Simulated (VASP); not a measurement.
# NaZn16Si16P32 (a cell with a defect) in VASP: single point with PBEsol

Aim: the single point of NaZn16Si16P32 (a cell with a defect) with PBEsol.

Program: VASP 6.6.1. These are calculated values, not measurements. Logs are shortened: lines on timing, memory, paths and dates and some standing lists are left out, and cuts for length are marked.

## (1) The cell of the first run

The cell holds a defect, 65 atoms: a = 10.705 Å, b = 10.705 Å, c = 10.445 Å, α = 90.00°, β = 90.00°, γ = 90.00°.

## (2) Single point, PBEsol

INCAR reads:

```
SYSTEM = NaZn16Si16P32
PREC = Accurate
ENCUT = 400
EDIFF = 1E-6
ISMEAR = -1
SIGMA = 0.05
LREAL = Auto
LASPH = .TRUE.
NELM = 120
ALGO = Normal
ISIF = 2
LWAVE = .FALSE.
LCHARG = .FALSE.
GGA = PS
NBANDS = 250
NELECT = 422.0
ISYM = 0
GGA_COMPAT = .FALSE.
```

KPOINTS reads:

```
Automatic mesh
0
Gamma
  1 1 1
  0.25 0.25 0.25
```

POSCAR reads:

```
NaZn16Si16P32
1.0
   10.7046290000     -0.0000520000     -0.0000140000
   -0.0000520000     10.7046290000     -0.0000140000
   -0.0000130000     -0.0000130000     10.4451820000
Zn Si P Na
16 16 32 1
Direct
    0.9961660000      0.9972350000      0.0015620000
    0.0010470000      0.4904420000      0.0071150000
    0.4901760000      0.0024470000      0.0070090000
    0.4951490000      0.4962790000      0.0010730000
    0.9971830000      0.2457670000      0.2502750000
    0.9971310000      0.7462790000      0.2511000000
    0.4953300000      0.2452390000      0.2498010000
    0.4959370000      0.7448430000      0.2509780000
    0.2467820000      0.9973070000      0.7506620000
    0.2460990000      0.4941060000      0.7504280000
    0.7461700000      0.0020400000      0.7523280000
    0.7463190000      0.4902040000      0.7516550000
    0.2453320000      0.2462580000      0.4992420000
    0.2455290000      0.7462690000      0.4995740000
    0.7455220000      0.2464920000      0.5013400000
    0.7455710000      0.7462920000      0.4859200000
    0.0021850000      0.0027190000      0.4950510000
    0.9971680000      0.4959560000      0.4999240000
    0.4957330000      0.9970610000      0.4998360000
    0.4902150000      0.4897750000      0.4939440000
    0.2470320000      0.9966710000      0.2494360000
    0.2456960000      0.4962460000      0.2491280000
    0.7468330000      0.9984730000      0.2500540000
    0.7460030000      0.4947130000      0.2497300000
    0.2466130000      0.2465570000      0.9997820000
    0.2467240000      0.7466660000      0.0009230000
    0.7464930000      0.2467740000      0.9994560000
    0.7468670000      0.7467620000      0.0073180000
    0.9966480000      0.2470930000      0.7497690000
    0.0048620000      0.7474010000      0.7508010000
    0.4961730000      0.2464380000      0.7494240000
    0.4881070000      0.7460920000      0.7500590000
    0.1291290000      0.1213880000      0.1249170000
    0.1287440000      0.6221570000      0.1259750000
    0.6293550000      0.1226910000      0.1253050000
    0.6276530000      0.6196770000      0.1264990000
    0.1157650000      0.1227620000      0.6259260000
    0.1161550000      0.6193770000      0.6244210000
    0.6133020000      0.1210230000      0.6247050000
    0.3635620000      0.3706840000      0.1251120000
    0.3639390000      0.8698890000      0.1267710000
    0.8633100000      0.3691710000      0.1260020000
    0.8652120000      0.8724310000      0.1274940000
    0.3704160000      0.1141400000      0.3748960000
    0.3690210000      0.6134930000      0.3736460000
    0.8705620000      0.1162390000      0.3748860000
    0.8724540000      0.6114430000      0.3726170000
    0.1211690000      0.3783980000      0.3743920000
    0.1223780000      0.8790280000      0.3736350000
    0.6210510000      0.3759890000      0.3738180000
    0.6191260000      0.8809470000      0.3721540000
    0.1211980000      0.3633530000      0.8751280000
    0.1231660000      0.8665140000      0.8771840000
    0.6192190000      0.3634510000      0.8760820000
    0.6125070000      0.8676190000      0.8836720000
    0.3762910000      0.3689360000      0.6247760000
    0.3758070000      0.8725350000      0.6236310000
    0.8789140000      0.3708380000      0.6243020000
    0.8877900000      0.8768390000      0.6185980000
    0.3706760000      0.1294320000      0.8744710000
    0.3685270000      0.6265640000      0.8760790000
    0.8726580000      0.1295040000      0.8759950000
    0.8791870000      0.6248550000      0.8834120000
    0.6037290000      0.6144830000      0.6176360000
    0.7455700000      0.7461080000      0.7379500000
```

Potentials or basis: VASP PAW PBE potentials, release 64 (Zn, Si, P, Na_pv).

Command:

```sh
> cat potpaw_PBE.64/Zn/POTCAR potpaw_PBE.64/Si/POTCAR potpaw_PBE.64/P/POTCAR potpaw_PBE.64/Na_pv/POTCAR > POTCAR
> mpirun -np 1 vasp_std > vasp.out
```

OUTCAR:

```text
SYSTEM = NaZn16Si16P32
   PREC = Accurate
   ENCUT = 400
   EDIFF = 1E-6
   ISMEAR = -1
   LREAL = Auto
   LASPH = .TRUE.
   NELM = 120
   ISIF = 2
   GGA = PS
   NELECT = 422.0
   ISYM = 0

 ion  position               nearest neighbor table
   1  0.996  0.997  0.002-  33 2.33  62 2.34  43 2.34  53 2.34
   2  0.001  0.490  0.007-  34 2.32  42 2.32  52 2.33  63 2.33
   3  0.490  0.002  0.007-  60 2.32  35 2.32  41 2.32  55 2.34
   4  0.495  0.496  0.001-  40 2.34  36 2.34  61 2.34  54 2.34
   5  0.997  0.246  0.250-  46 2.34  48 2.34  33 2.34  42 2.34
   6  0.997  0.746  0.251-  49 2.34  34 2.34  47 2.34  43 2.34
   7  0.495  0.245  0.250-  50 2.33  44 2.34  35 2.34  40 2.34
   8  0.496  0.745  0.251-  51 2.34  45 2.34  41 2.34  36 2.34
   9  0.247  0.997  0.751-  60 2.33  57 2.33  53 2.34  37 2.34
  10  0.246  0.494  0.750-  52 2.33  61 2.33  56 2.34  38 2.34
  11  0.746  0.002  0.752-  62 2.32  39 2.33  55 2.45  59 2.46  65 2.74
  12  0.746  0.490  0.752-  54 2.32  58 2.33  63 2.45  64 2.46  65 2.74
  13  0.245  0.246  0.499-  56 2.33  37 2.33  48 2.34  44 2.34
  14  0.246  0.746  0.500-  57 2.33  38 2.34  49 2.34  45 2.34
  15  0.746  0.246  0.501-  58 2.34  39 2.34  50 2.34  46 2.34
  16  0.746  0.746  0.486-  51 2.31  47 2.31  64 2.49  59 2.49  65 2.63
  17  0.002  0.003  0.495-  59 2.23  37 2.24  49 2.24  46 2.24
  18  0.997  0.496  0.500-  38 2.25  48 2.25  47 2.25  58 2.25
  19  0.496  0.997  0.500-  39 2.25  51 2.25  44 2.25  57 2.26
  20  0.490  0.490  0.494-  64 2.22  45 2.24  50 2.24  56 2.24
  21  0.247  0.997  0.249-  44 2.25  49 2.25  41 2.25  33 2.25
  22  0.246  0.496  0.249-  45 2.24  34 2.24  40 2.25  48 2.25
  23  0.747  0.998  0.250-  46 2.25  35 2.25  43 2.25  51 2.25
  24  0.746  0.495  0.250-  47 2.25  36 2.25  42 2.25  50 2.25
  25  0.247  0.247  1.000-  40 2.25  60 2.25  52 2.25  33 2.26
  26  0.247  0.747  0.001-  41 2.25  61 2.25  53 2.25  34 2.25
  27  0.746  0.247  0.999-  42 2.24  62 2.25  35 2.25  54 2.25
  28  0.747  0.747  0.007-  43 2.23  36 2.24  63 2.32  55 2.33  65 2.81
  29  0.997  0.247  0.750-  52 2.25  58 2.25  37 2.25  62 2.25
  30  0.005  0.747  0.751-  53 2.23  38 2.25  59 2.32  63 2.33  65 2.78
[... 22 lines left out ...]
  53  0.123  0.867  0.877-  30 2.23  26 2.25   9 2.34   1 2.34
  54  0.619  0.363  0.876-  31 2.25  27 2.25  12 2.32   4 2.34
  55  0.613  0.868  0.884-  28 2.33  32 2.33   3 2.34  11 2.45  65 2.46
  56  0.376  0.369  0.625-  20 2.24  31 2.25  13 2.33  10 2.34
  57  0.376  0.873  0.624-  32 2.24  19 2.26  14 2.33   9 2.33
  58  0.879  0.371  0.624-  29 2.25  18 2.25  12 2.33  15 2.34
  59  0.888  0.877  0.619-  17 2.23  30 2.32  65 2.41  11 2.46  16 2.49
  60  0.371  0.129  0.874-  25 2.25  31 2.25   3 2.32   9 2.33
  61  0.369  0.627  0.876-  32 2.24  26 2.25  10 2.33   4 2.34
  62  0.873  0.130  0.876-  27 2.25  29 2.25  11 2.32   1 2.34
  63  0.879  0.625  0.883-  28 2.32   2 2.33  30 2.33  12 2.45  65 2.46
  64  0.604  0.614  0.618-  20 2.22  32 2.33  65 2.42  12 2.46  16 2.49
  65  0.746  0.746  0.738-  59 2.41  64 2.42  55 2.46  63 2.46  16 2.63  12 2.74  11 2.74  32 2.76
                            30 2.78  28 2.81

IMPORTANT INFORMATION: All symmetrisations will be switched off!
NOSYMM: (Re-)initialisation of all symmetry stuff for point group C_1.

----------------------------------------------------------------------------------------

                                     Primitive cell

  volume of cell :    1196.9038

  direct lattice vectors                    reciprocal lattice vectors
    10.704629000 -0.000052000 -0.000014000     0.093417530  0.000000454  0.000000116
    -0.000052000 10.704629000 -0.000014000     0.000000454  0.093417530  0.000000116
    -0.000013000 -0.000013000 10.445182000     0.000000125  0.000000125  0.095737920

  length of vectors
    10.704629000 10.704629000 10.445182000     0.093417530  0.093417530  0.095737920

  position of ions in fractional coordinates (direct lattice)
     0.996166000  0.997235000  0.001562000
     0.001047000  0.490442000  0.007115000
     0.490176000  0.002447000  0.007009000
     0.495149000  0.496279000  0.001073000
     0.997183000  0.245767000  0.250275000
     0.997131000  0.746279000  0.251100000
[... 57 lines left out ...]
     0.603729000  0.614483000  0.617636000
     0.745570000  0.746108000  0.737950000

  ion indices of the primitive-cell ions
   primitive index   ion index
                 1           1
                 2           2
                 3           3
                 4           4
                 5           5
                 6           6
[... 57 lines left out ...]
                64          64
                65          65

----------------------------------------------------------------------------------------

 KPOINTS: Automatic mesh

Automatic generation of k-mesh.
 Grid dimensions read from file:
 generate k-points for:    1    1    1

 Generating k-lattice:

  Cartesian coordinates                     Fractional coordinates (reciprocal lattice)
     0.093417530  0.000000454  0.000000116     1.000000000  0.000000000  0.000000000
     0.000000454  0.093417530  0.000000116     0.000000000  1.000000000  0.000000000
     0.000000125  0.000000125  0.095737920     0.000000000  0.000000000  1.000000000

  Length of vectors
     0.093417530  0.093417530  0.095737920

  Shift w.r.t. Gamma in fractional coordinates (k-lattice)
     0.250000000  0.250000000  0.250000000

 Subroutine IBZKPT returns following result:
 ===========================================

 Found      4 irreducible k-points:

 Following reciprocal coordinates:
            Coordinates               Weight
  0.250000  0.250000  0.250000      2.000000
 -0.250000  0.250000  0.250000      2.000000
 -0.250000 -0.250000  0.250000      2.000000
  0.250000 -0.250000  0.250000      2.000000
   k-points           NKPTS =      4   k-points in BZ     NKDIM =      4   number of bands    NBANDS=    250
   number of dos      NEDOS =    301   number of ions     NIONS =     65
   total plane-waves  NPLWV = 343000
   dimension x,y,z NGX =    70 NGY =   70 NGZ =   70
   dimension x,y,z NGXF=   140 NGYF=  140 NGZF=  140
   ions per type =              16  16  32   1
   NGX,Y,Z   is equivalent  to a cutoff of  10.87, 10.87, 11.14 a.u.
   NGXF,Y,Z  is equivalent  to a cutoff of  21.74, 21.74, 22.28 a.u.
 SYSTEM =  NaZn16Si16P32
   PREC   = accura    normal or accurate (medium, high low for compatibility)
   ISTART =      0    job   : 0-new  1-cont  2-samecut
   ICHARG =      2    charge: 1-file 2-atom 10-const
   ISPIN  =      1    spin polarized calculation?
   LNONCOLLINEAR =      F non collinear calculations
   LSORBIT =      F    spin-orbit coupling
   LASPH  =      T    aspherical Exc in radial PAW
   ENCUT  =  400.0 eV  29.40 Ry    5.42 a.u.  17.46 17.46 17.03*2*pi/ulx,y,z
   NELM   =    120;   NELMIN=  2; NELMDL= -5     # of ELM steps
   EDIFF  = 0.1E-05   stopping-criterion for ELM
   LREAL  =      T    real-space projection
   EDIFFG = 0.1E-04   stopping-criterion for IOM
   NSW    =      0    number of steps for IOM
   IBRION =     -1    ionic relax: 0-MD 1-quasi-New 2-CG
   NFREE  =      0    steps in history (QN), initial steepest desc. (CG)
   ISIF   =      2    stress and relaxation
   ISYM   =      0    0-nonsym 1-usesym 2-fastsym
   POTIM  = 0.5000    time-step for ionic-motion
   TEBEG  =    0.0;   TEEND  =   0.0 temperature during run
   PSTRESS=    0.0 pullay stress
   NELECT =     422.0000    total number of electrons
   NUPDOWN=      -1.0000    fix difference up-down
   EMIN   =  10.00;   EMAX   =-10.00  energy-range for DOS
   EFERMI =   0.00;   METHOD = LEGACY
   ISMEAR =    -1;   SIGMA  =   0.05  broadening in eV -4-tet -1-fermi 0-gaus
   EFERMI_NEDOS =   21; number of points for ismear=-14 and -15
   IALGO  =     38    algorithm
   IMIX   =      4    mixing-type and parameters
     AMIX     =   0.40;   BMIX     =  1.00
     AMIX_MAG =   1.60;   BMIX_MAG =  1.00
  volume/ion in A,a.u.               =      18.41       124.26
  Fermi-wavevector in a.u.,A,eV,Ry     =   1.156536  2.185537 18.198826  1.337576
  Thomas-Fermi vector in A             =   2.293156
   LORBIT       =      0    0 simple, 1 ext, 2 COOP (PROOUT), +10 PAW based schemes
   GGA     = PS    functional components
   LHFCALC =     F    Hartree Fock is set to
   AEXX    =    0.0000 exact exchange contribution
   IVDW    =     0    specifies the selected vdW correction
   LEPSILON=     F    determine dielectric tensor
   LRPA    =     F    only Hartree local field effects (RPA)
 non-spin polarized calculation
  energy-cutoff  :      400.00
  volume of cell :     1196.90
 maximum number of plane-waves:     21745
 NGX is ok and might be reduce to    70
   NGX = 35   NGY = 35   NGZ = 35

 number of electron     421.9999661 magnetization

 Free energy of the ion-electron system (eV)
  ---------------------------------------------------
  ext. energy  EPLUGINS =         0.00000000
  ---------------------------------------------------
  free energy    TOTEN  =      -327.05881767 eV

  energy without entropy =     -327.05881757  energy(sigma->0) =     -327.05881762

 E-fermi :   5.4015     XC(G=0): -10.0556

 val. band max:        4.5331065881   @ k =   0.2500   0.2500   0.2500
 cond. band min:       6.2964500891   @ k =  -0.2500  -0.2500   0.2500
 fundamental gap:      1.7633435010
 Fermi energy:         5.4014899489

 k-point     1 :       0.2500    0.2500    0.2500
  band No.  band energies     occupation
      1     -18.8810      2.00000
      2     -18.8410      2.00000
      3     -18.8009      2.00000
      4      -8.2033      2.00000
      5      -7.7974      2.00000
      6      -7.7956      2.00000
[... 893 lines left out ...]
    222       7.1716      0.00000
    223       7.2505      0.00000
 [bands above 223 left out]

------------------------ aborting loop because EDIFF is reached ----------------------------------------

  FORCE on cell =-STRESS in cart. coord.  units (eV):
  Direction    XX          YY          ZZ          XY          YZ          ZX
  --------------------------------------------------------------------------------------
  -------------------------------------------------------------------------------------
  Total        1.2446529     -0.3815700      0.1270642      1.4144419      0.6619912      0.6784618
  in kB        1.6660943     -0.5107702      0.1700883      1.8933742      0.8861425      0.9081900
  external PRESSURE =       0.4418041 kB  Pullay stress =       0.0000000 kB

 VOLUME and BASIS-vectors are now :
 -----------------------------------------------------------------------------
  energy-cutoff  :      400.00
  volume of cell :     1196.90
      direct lattice vectors                 reciprocal lattice vectors
    10.704629000 -0.000052000 -0.000014000     0.093417530  0.000000454  0.000000116
    -0.000052000 10.704629000 -0.000014000     0.000000454  0.093417530  0.000000116
    -0.000013000 -0.000013000 10.445182000     0.000000125  0.000000125  0.095737920

 POSITION                                       TOTAL-FORCE (eV/Angst)
 -----------------------------------------------------------------------------------
     10.66354     10.67498      0.01629         0.005378     -0.013724     -0.022051
      0.01118      5.25000      0.07431         0.009845     -0.004856     -0.024923
      5.24715      0.02617      0.07320         0.008544     -0.012617     -0.025701
      5.30036      5.31246      0.01119         0.000123     -0.017791     -0.025173
     10.67446      2.63079      2.61415        -0.010502      0.005864     -0.027335
     10.67388      7.98858      2.62276        -0.016074      0.004147     -0.023842
[... 57 lines left out ...]
      6.46265      6.57777      6.45130         0.057445      0.108607      0.083676
      7.98100      7.98676      7.70800         0.003033     -0.032498     -0.022186
 -----------------------------------------------------------------------------------
    total drift:                               -0.006262     -0.006954      0.003350

  FREE ENERGIE OF THE ION-ELECTRON SYSTEM (eV)
  ---------------------------------------------------
  free  energy   TOTEN  =      -327.0588176719 eV

  energy  without entropy=     -327.0588175663  energy(sigma->0) =     -327.05881762
```

Wall time 36 min (1 thread of AMD EPYC 7R43 (Zen 3), shared host); peak memory 0.98 GiB.

Results:

* Free energy: -327.0588 eV
* Largest force: 0.149 eV/Å

Forces on the atoms (eV/Å):
```
Zn   0.005 -0.014 -0.022
Zn   0.010 -0.005 -0.025
Zn   0.009 -0.013 -0.026
Zn   0.000 -0.018 -0.025
Zn  -0.011  0.006 -0.027
Zn  -0.016  0.004 -0.024
Zn  -0.011  0.005 -0.023
Zn  -0.016  0.000 -0.028
Zn  -0.017  0.005 -0.023
Zn  -0.017  0.004 -0.027
Zn  -0.016 -0.006 -0.032
Zn  -0.013 -0.009 -0.024
Zn   0.001 -0.020 -0.028
Zn  -0.002 -0.016 -0.029
Zn   0.003 -0.015 -0.027
Zn   0.007 -0.014 -0.038
Si  -0.072 -0.047 -0.014
Si  -0.074 -0.051 -0.010
Si  -0.076 -0.044 -0.010
Si  -0.075 -0.051 -0.011
Si  -0.046 -0.064 -0.007
Si  -0.046 -0.064 -0.012
Si  -0.044 -0.074 -0.017
Si  -0.046 -0.070 -0.004
Si  -0.072 -0.042  0.000
Si  -0.076 -0.039 -0.008
Si  -0.070 -0.047 -0.006
Si  -0.089 -0.055 -0.023
Si  -0.042 -0.075 -0.015
Si  -0.063 -0.088 -0.030
Si  -0.041 -0.072 -0.007
Si  -0.067 -0.076 -0.003
P    0.039  0.020  0.006
P    0.032  0.015  0.010
P    0.035  0.012  0.001
P    0.038  0.030  0.014
P    0.009  0.054  0.016
P    0.018  0.063  0.028
P    0.011  0.056  0.034
P    0.011  0.056  0.023
P    0.009  0.047  0.025
P    0.006  0.051  0.026
P    0.003  0.050  0.027
P    0.054  0.010  0.026
P    0.051  0.017  0.027
P    0.048  0.016  0.033
P    0.062  0.015  0.034
P    0.015  0.043  0.007
P    0.022  0.037  0.010
P    0.033  0.035  0.005
P    0.022  0.050  0.013
P    0.057  0.007  0.023
P    0.059  0.004  0.025
P    0.051  0.015  0.030
P    0.028  0.046  0.061
P    0.038  0.018  0.020
P    0.050  0.025  0.005
P    0.044  0.029  0.004
P    0.072  0.052 -0.045
P    0.021  0.041  0.004
P    0.027  0.033  0.009
P    0.009  0.038  0.007
P    0.044  0.004  0.037
P    0.057  0.109  0.084
Na   0.003 -0.032 -0.022
```

Levels at points of the mesh, in eV from the Fermi level:
```tsv
k point	band 207	band 208	band 209	band 210	band 211	band 212	band 213	band 214	band 215	band 216
(0.25, 0.25, 0.25)	-1.18	-1.17	-1.14	-0.99	-0.87	0.90	0.93	0.97	1.31	1.34
```

Caveat: the cell carries a net charge on a neutralising background, which shifts energy and pressure; the cell is charged against a uniform background, so pressure and absolute levels hang on convention; the PAW data sets were made with another functional, which shifts forces and pressure a little.
